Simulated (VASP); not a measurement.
# Pt in VASP: single point with PBE

Aim: the single point of Pt with PBE.

All numbers are computed with VASP 6.6.1; they aren't measurements. Logs are shortened: lines on timing, memory, paths and dates and some standing lists are left out, and cuts for length are marked.

**1. The cell of the first run**

The cell holds a sheet with vacuum, 1 atom: a = 2.179 Å, b = 3.076 Å, c = 14.000 Å, α = 90.00°, β = 90.00°, γ = 90.00°.

The cell was generated, and may not be a known phase.

**2. Single point, PBE**

Contents of INCAR:

```
SYSTEM = Pt
PREC = Accurate
ENCUT = 400
EDIFF = 1E-6
ISMEAR = 0
SIGMA = 0.1
LREAL = .FALSE.
LASPH = .TRUE.
NELM = 120
ALGO = Normal
ISIF = 2
LWAVE = .FALSE.
LCHARG = .FALSE.
LDIPOL = .TRUE.
IDIPOL = 3
DIPOL = 0.5 0.5 0.500
GGA = PE
NBANDS = 11
GGA_COMPAT = .FALSE.
NELMDL = -8
```

Contents of KPOINTS:

```
regular mesh
0
G
  8 6 1
  0 0 0
```

Contents of POSCAR:

```
Pt
1.0
    2.1790610000      0.0000000000      0.0000000000
    0.0000000000      3.0759100000      0.0000000000
    0.0000000000      0.0000000000     14.0000000000
Pt
1
Direct
    0.0000000000      0.5000000000      0.5000000000
```

Potentials or basis: VASP PAW PBE potentials, release 64 (Pt).

Started as:

```console
$ cat potpaw_PBE.64/Pt/POTCAR > POTCAR
$ mpirun -np 1 vasp_std > vasp.out
```

OUTCAR:

```text
SYSTEM = Pt
   PREC = Accurate
   ENCUT = 400
   EDIFF = 1E-6
   ISMEAR = 0
   LREAL = .FALSE.
   LASPH = .TRUE.
   NELM = 120
   ISIF = 2
   GGA = PE
   NELMDL = -8

 ion  position               nearest neighbor table
   1  0.000  0.500  0.500-

  LATTYP: Found a simple orthorhombic cell.
 ALAT       =     2.1790610000
 B/A-ratio  =     1.4115759036
 C/A-ratio  =     6.4247857219

  Lattice vectors:

 A1 = (   2.1790610000,   0.0000000000,   0.0000000000)
 A2 = (   0.0000000000,   3.0759100000,   0.0000000000)
 A3 = (   0.0000000000,   0.0000000000,  14.0000000000)

Analysis of symmetry for initial positions (statically):
=====================================================================
 Subroutine PRICEL returns:
 Original cell was already a primitive cell.

 Routine SETGRP: Setting up the symmetry group for a
 simple orthorhombic supercell.

 Subroutine GETGRP returns: Found  8 space group operations
 (whereof  8 operations were pure point group operations)
 out of a pool of  8 trial point group operations.

The static configuration has the point symmetry D_2h.

Analysis of symmetry for dynamics (positions and initial velocities):
=====================================================================
 Subroutine PRICEL returns:
 Original cell was already a primitive cell.

 Routine SETGRP: Setting up the symmetry group for a
 simple orthorhombic supercell.

 Subroutine GETGRP returns: Found  8 space group operations
 (whereof  8 operations were pure point group operations)
 out of a pool of  8 trial point group operations.

The dynamic configuration has the point symmetry D_2h.

 Subroutine INISYM returns: Found  8 space group operations
 (whereof  8 operations are pure point group operations),
 and found     1 'primitive' translations

----------------------------------------------------------------------------------------

                                     Primitive cell

  volume of cell :      93.8363

  direct lattice vectors                    reciprocal lattice vectors
     2.179061000  0.000000000  0.000000000     0.458913266  0.000000000  0.000000000
     0.000000000  3.075910000  0.000000000     0.000000000  0.325107041  0.000000000
     0.000000000  0.000000000 14.000000000     0.000000000  0.000000000  0.071428571

  length of vectors
     2.179061000  3.075910000 14.000000000     0.458913266  0.325107041  0.071428571

  position of ions in fractional coordinates (direct lattice)
     0.000000000  0.500000000  0.500000000

  ion indices of the primitive-cell ions
   primitive index   ion index
                 1           1

----------------------------------------------------------------------------------------

 KPOINTS: regular mesh

Automatic generation of k-mesh.
 Grid dimensions read from file:
 generate k-points for:    8    6    1

 Generating k-lattice:

  Cartesian coordinates                     Fractional coordinates (reciprocal lattice)
     0.057364158  0.000000000  0.000000000     0.125000000  0.000000000  0.000000000
     0.000000000  0.054184507  0.000000000     0.000000000  0.166666667  0.000000000
     0.000000000  0.000000000  0.071428571     0.000000000  0.000000000  1.000000000

  Length of vectors
     0.057364158  0.054184507  0.071428571

  Shift w.r.t. Gamma in fractional coordinates (k-lattice)
     0.000000000  0.000000000  0.000000000

 Subroutine IBZKPT returns following result:
 ===========================================

 Found     20 irreducible k-points:

 Following reciprocal coordinates:
            Coordinates               Weight
  0.000000  0.000000  0.000000      1.000000
  0.125000  0.000000  0.000000      2.000000
  0.250000  0.000000  0.000000      2.000000
  0.375000  0.000000  0.000000      2.000000
  0.500000  0.000000  0.000000      1.000000
  0.000000  0.166667  0.000000      2.000000
[... 12 lines left out ...]
  0.375000  0.500000  0.000000      2.000000
  0.500000  0.500000  0.000000      1.000000
   k-points           NKPTS =     20   k-points in BZ     NKDIM =     20   number of bands    NBANDS=     11
   number of dos      NEDOS =    301   number of ions     NIONS =      1
   total plane-waves  NPLWV =  26880
   dimension x,y,z NGX =    14 NGY =   20 NGZ =   96
   dimension x,y,z NGXF=    28 NGYF=   40 NGZF=  192
   ions per type =               1
   NGX,Y,Z   is equivalent  to a cutoff of  10.68, 10.81, 11.40 a.u.
   NGXF,Y,Z  is equivalent  to a cutoff of  21.36, 21.62, 22.80 a.u.
 SYSTEM =  Pt
   PREC   = accura    normal or accurate (medium, high low for compatibility)
   ISTART =      0    job   : 0-new  1-cont  2-samecut
   ICHARG =      2    charge: 1-file 2-atom 10-const
   ISPIN  =      1    spin polarized calculation?
   LNONCOLLINEAR =      F non collinear calculations
   LSORBIT =      F    spin-orbit coupling
   LASPH  =      T    aspherical Exc in radial PAW
   ENCUT  =  400.0 eV  29.40 Ry    5.42 a.u.   3.55  5.02 22.83*2*pi/ulx,y,z
   NELM   =    120;   NELMIN=  2; NELMDL= -8     # of ELM steps
   EDIFF  = 0.1E-05   stopping-criterion for ELM
   LREAL  =      F    real-space projection
   EDIFFG = 0.1E-04   stopping-criterion for IOM
   NSW    =      0    number of steps for IOM
   IBRION =     -1    ionic relax: 0-MD 1-quasi-New 2-CG
   NFREE  =      0    steps in history (QN), initial steepest desc. (CG)
   ISIF   =      2    stress and relaxation
   ISYM   =      2    0-nonsym 1-usesym 2-fastsym
   POTIM  = 0.5000    time-step for ionic-motion
   TEBEG  =    0.0;   TEEND  =   0.0 temperature during run
   PSTRESS=    0.0 pullay stress
   NELECT =      10.0000    total number of electrons
   NUPDOWN=      -1.0000    fix difference up-down
   EMIN   =  10.00;   EMAX   =-10.00  energy-range for DOS
   EFERMI =   0.00;   METHOD = LEGACY
   ISMEAR =     0;   SIGMA  =   0.10  broadening in eV -4-tet -1-fermi 0-gaus
   EFERMI_NEDOS =   21; number of points for ismear=-14 and -15
   IALGO  =     38    algorithm
   IMIX   =      4    mixing-type and parameters
     AMIX     =   0.40;   BMIX     =  1.00
     AMIX_MAG =   1.60;   BMIX_MAG =  1.00
  volume/ion in A,a.u.               =      93.84       633.24
  Fermi-wavevector in a.u.,A,eV,Ry     =   0.776160  1.466729  8.196477  0.602424
  Thomas-Fermi vector in A             =   1.878579
   LORBIT       =      0    0 simple, 1 ext, 2 COOP (PROOUT), +10 PAW based schemes
   GGA     = PE    functional components
   LHFCALC =     F    Hartree Fock is set to
   AEXX    =    0.0000 exact exchange contribution
   IVDW    =     0    specifies the selected vdW correction
   LEPSILON=     F    determine dielectric tensor
   LRPA    =     F    only Hartree local field effects (RPA)
 non-spin polarized calculation
 Gauss-broadening in eV      SIGMA  =   0.10
  energy-cutoff  :      400.00
  volume of cell :       93.84
 maximum number of plane-waves:      1746
   NGX =  7   NGY = 11   NGZ = 45

 number of electron      10.0000000 magnetization

 dipolmoment           0.000000      0.000000     -0.000000 electrons x Angstroem

 number of electron       9.9999996 magnetization

 dipolmoment           0.000000      0.000000      0.000000 electrons x Angstroem

 Free energy of the ion-electron system (eV)
  ---------------------------------------------------
  ext. energy  EPLUGINS =         0.00000000
  ---------------------------------------------------
  free energy    TOTEN  =        -3.66641319 eV

  energy without entropy =       -3.64831346  energy(sigma->0) =       -3.65736332

 E-fermi :  -3.2016     XC(G=0):  -3.3312

 val. band max:       -3.2261572029   @ k =   0.1250   0.0000   0.0000
 cond. band min:      -3.1652644593   @ k =   0.2500   0.3333   0.0000
 fundamental gap:      0.0608927436
 Fermi energy:        -3.2016410779

 k-point     1 :       0.0000    0.0000    0.0000
  band No.  band energies     occupation
      1     -12.0736      2.00000
      2      -8.4798      2.00000
      3      -5.7733      2.00000
      4      -4.8742      2.00000
      5      -1.7207      0.00000
      6      -1.6537      0.00000
      7      -1.4412      0.00000
      8       2.3860      0.00000
      9       3.3974      0.00000
     10       4.0079      0.00000
     11       6.8358      0.00000

 k-point     2 :       0.1250    0.0000    0.0000
  band No.  band energies     occupation
      1     -10.6190      2.00000
      2      -8.1259      2.00000
      3      -5.4977      2.00000
      4      -4.6935      2.00000
      5      -3.8696      2.00000
      6      -3.2262      1.27119
      7       0.0701      0.00000
      8       2.8678      0.00000
      9       4.0142      0.00000
     10       4.4832      0.00000
     11       7.4670      0.00000

 k-point     3 :       0.2500    0.0000    0.0000
  band No.  band energies     occupation
      1      -7.1788      2.00000
      2      -6.6983      2.00000
      3      -6.4106      2.00000
      4      -5.8065      2.00000
      5      -4.7093      2.00000
      6      -4.2320      2.00000
      7       1.8152      0.00000
      8       4.3096      0.00000
      9       5.6185      0.00000
     10       5.9054      0.00000
     11       9.1080      0.00000
[... 211 lines left out ...]
 k-point    19 :       0.3750    0.5000    0.0000
  band No.  band energies     occupation
      1      -9.1297      2.00000
      2      -8.0268      2.00000
      3      -4.7600      2.00000
      4      -3.7837      2.00000
      5      -2.4209      0.00000
      6       1.6250      0.00000
      7       3.9541      0.00000
      8       7.9094      0.00000
      9       8.9167      0.00000
     10      10.5169      0.00000
     11      10.6131      0.00000

 k-point    20 :       0.5000    0.5000    0.0000
  band No.  band energies     occupation
      1      -9.7747      2.00000
      2      -8.7061      2.00000
      3      -4.4170      2.00000
      4      -3.4679      1.99983
      5      -1.2611      0.00000
      6       4.8153      0.00000
      7       5.4350      0.00000
      8      10.0855      0.00000
      9      10.1388      0.00000
     10      11.0290      0.00000
     11      11.1050      0.00000

------------------------ aborting loop because EDIFF is reached ----------------------------------------

 vacuum level on the upper side and lower side of the slab       (xc-potential included)        -0.010        -0.010

  FORCE on cell =-STRESS in cart. coord.  units (eV):
  Direction    XX          YY          ZZ          XY          YZ          ZX
  --------------------------------------------------------------------------------------
  -------------------------------------------------------------------------------------
  Total       12.4800099     -3.0742645     -0.0127769     -0.0000000      0.0000000      0.0000000
  in kB      213.0857786    -52.4905071     -0.2181544     -0.0000000      0.0000000      0.0000000
  external PRESSURE =      53.4590390 kB  Pullay stress =       0.0000000 kB

 VOLUME and BASIS-vectors are now :
 -----------------------------------------------------------------------------
  energy-cutoff  :      400.00
  volume of cell :       93.84
      direct lattice vectors                 reciprocal lattice vectors
     2.179061000  0.000000000  0.000000000     0.458913266  0.000000000  0.000000000
     0.000000000  3.075910000  0.000000000     0.000000000  0.325107041  0.000000000
     0.000000000  0.000000000 14.000000000     0.000000000  0.000000000  0.071428571

 POSITION                                       TOTAL-FORCE (eV/Angst)
 -----------------------------------------------------------------------------------
      0.00000      1.53795      7.00000         0.000000      0.000000      0.000000
 -----------------------------------------------------------------------------------
    total drift:                               -0.000000      0.000000      0.000000

  FREE ENERGIE OF THE ION-ELECTRON SYSTEM (eV)
  ---------------------------------------------------
  free  energy   TOTEN  =        -3.6664131869 eV

  energy  without entropy=       -3.6483134603  energy(sigma->0) =       -3.65736332

 vacuum level on the upper side and lower side of the slab         2.717         2.717
```

It took 12 s on 1 thread of Intel Xeon 8481C, shared host; peak memory 0.16 GiB.

What came out:

```yaml
Free_energy: -3.6664 eV
Band_gap_on_the_k_mesh: zero (bands 5 and 6 overlap by 3.25 eV)
```

Caveat: the k points lie up to 0.36 Å⁻¹ apart, too coarse for converged energies and pressures of a metal; spin-orbit coupling is left out, which moves the levels of the heavy elements.

The gap in the log of VASP goes by the Fermi energy; the results here count the filled bands.